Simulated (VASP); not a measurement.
Set up this calculation in VASP 6.6.1, as the native input.

```yaml
Task: single point
Functional: PBE
Potentials_or_basis: VASP PAW PBE potentials, release 64 (Si, Mo_sv, B)
Cutoff: 520 eV
k_mesh: 2 × 2 × 2
Occupations: methfessel-paxton, width 0.1 eV
Spin: no spin polarisation
Dipole_correction: no
Further_INCAR_settings: LREAL = Auto; ALGO = Normal; EDIFF = 1e-06; NBANDS = 232
```

The structure of Si36BMo18 (a cell with a defect) lies in POSCAR:

```
Si36BMo18
1.0
    9.6508102900      0.0000000000      0.0000000000
    0.0000000000      9.6508102900      0.0000000000
   -3.2169367600     -3.2169367600      7.8733419800
Si Mo B
36 18 1
Direct
    0.2224843656      0.2236944195      0.1649735275
    0.1509613828      0.1033307709      0.3543118039
    0.2222779613      0.2227358503      0.6697612035
    0.1109907114      0.1106223485      0.8343450617
    0.2221527653      0.5555087119      0.1651183199
    0.1145040418      0.4468163455      0.3338520042
    0.2206398967      0.5553192555      0.6641628184
    0.1105879196      0.4451339217      0.8319771981
    0.2253163627      0.8833553055      0.1633561711
    0.1130002088      0.7766482142      0.3360649146
    0.2222042374      0.8868582724      0.6674047709
    0.1112016458      0.7781600469      0.8345948921
    0.5523923383      0.2219164607      0.1642228933
    0.4475870338      0.1109940532      0.3350083112
    0.5556049951      0.2221371408      0.6653790745
    0.4449051381      0.1103391376      0.8352679227
    0.5523924165      0.5566572397      0.1646275499
    0.4448009986      0.4456117078      0.3342642815
    0.5556301905      0.5562715874      0.6658429182
    0.4401488400      0.4477077908      0.8308991298
    0.5540469961      0.8870859745      0.1651221303
    0.4461811348      0.7766713117      0.3350931544
    0.5589914207      0.8865726191      0.6700262752
    0.4454023103      0.7790227944      0.8351246544
    0.8670420539      0.2608367898      0.1535026680
    0.7713517820      0.1100258613      0.3368420941
    0.8886326429      0.2217868748      0.6650898708
    0.7785778289      0.1108151430      0.8322448100
    0.8874540781      0.5588337960      0.1646768302
    0.7730162183      0.4525749386      0.3385397213
    0.8892119138      0.5543690454      0.6648093038
    0.7767686661      0.4463402457      0.8318618722
    0.8876810278      0.8800382498      0.1656775488
    0.7774482247      0.7780834046      0.3354990812
    0.8903826707      0.8887427048      0.6667464735
    0.7793339911      0.7776713328      0.8347060266
    0.0030833138      0.0015073839      0.0013206590
    0.0006030327     -0.0011833458      0.5017362398
   -0.0005990997      0.3362770694     -0.0025088457
   -0.0002756257      0.3301617059      0.4929083494
    0.0003651484      0.6674754538      0.0004286617
   -0.0006934763      0.6659804927      0.4992663865
    0.3340944133     -0.0004326267      0.0012160021
    0.3406212247     -0.0051811380      0.5051721378
    0.3318077962      0.3333318133     -0.0014068994
    0.3355405317      0.3343119302      0.5003555047
    0.3323889000      0.6658999631     -0.0011861545
    0.3342851200      0.6664489388      0.5006788744
    0.6706048748      0.0017612434      0.0028080833
    0.6679334859     -0.0001813983      0.5012067315
    0.6574365265      0.3386915810     -0.0062456324
    0.6668147266      0.3333939149      0.4985035592
    0.6663218259      0.6680910038      0.0001972479
    0.6668711294      0.6680379744      0.5016209140
   -0.0498485799      0.1175739423      0.2377310683
```

One way to write it, as run:

INCAR

```
SYSTEM = Si36BMo18
ALGO = Normal ; EDIFF = 1E-6
ENCUT = 520 ; GGA = PE
ISIF = 2 ; ISMEAR = 1
LASPH = .TRUE. ; LCHARG = .FALSE.
LREAL = Auto ; LUSENCCL = .FALSE.
LWAVE = .FALSE. ; NBANDS = 232
NELM = 60 ; PREC = Accurate
SIGMA = 0.1
```

KPOINTS

```
k-points
0
G
  2 2 2
  0 0 0
```

Potentials or basis: VASP PAW PBE potentials, release 64 (Si, Mo_sv, B).

The run is started by

```console
$ cat potpaw_PBE.64/Si/POTCAR potpaw_PBE.64/Mo_sv/POTCAR potpaw_PBE.64/B/POTCAR > POTCAR
$ mpirun -np 1 vasp_std > vasp.out
```

It gave:

```yaml
Pressure: 2.9 GPa
Largest_force: 2.951 eV/Å
Band_gap_on_the_k_mesh: zero (an odd number of electrons rules out a gap without spin polarisation)
```

Caveat: the k points lie up to 0.40 Å⁻¹ apart, too coarse for converged energies and pressures of a metal; an odd number of electrons without spin polarisation forces a metal; a magnetic or distorted state may lie lower.

Run time: 5 min on 1 × NVIDIA H100 80GB with 1 thread of AMD EPYC 7R13 Processor (Zen 3), on a shared host, peak memory 2.2 GiB.
